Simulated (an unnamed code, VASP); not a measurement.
# Two plane-wave programs on K

```xyz
6
Lattice="8.9760 5.1823 1.6067 -8.9760 5.1823 1.6067 0.0000 -10.3646 1.6067" Properties=species:S:1:pos:R:3 pbc="T T T"
K     1.7780    3.2201    1.1551
K    -3.6777   -0.0702    1.1551
K     1.8997   -3.1499    1.1551
K    -1.7780   -3.2201    3.6651
K     3.6777    0.0702    3.6651
K    -1.8997    3.1499    3.6651
```

Alike in both runs: functional PBE; k mesh 3 × 3 × 3; occupations gaussian, width 0.1 eV; no spin polarisation.

The unnamed code relaxed the structure, and its values are those at the end. VASP's run is a single point on that final structure, the one shown.

|  | VASP | unnamed code |
| --- | --- | --- |
| version | VASP 6.6.1 | unnamed code |
| potentials or method | VASP PAW PBE potentials, release 64 (K_sv), cutoff 520 eV | scalar-relativistic, plane waves, PAW |
| valence electrons in the cell | 54 | 54 |

The unnamed code gave:

- gap on the k mesh at the Fermi level (eV): none
- pressure (GPa): 0.2
- rms of the force components (eV/Å): 0.014

Question: Estimate VASP's values.

Answer: gap on the k mesh at the Fermi level (eV): none; pressure (GPa): 0.2; rms of the force components (eV/Å): 0.013.

A gap of «none» marks a metal or a gap that the smearing closes.

The k mesh is coarse, so the values compare programs but aren't converged.
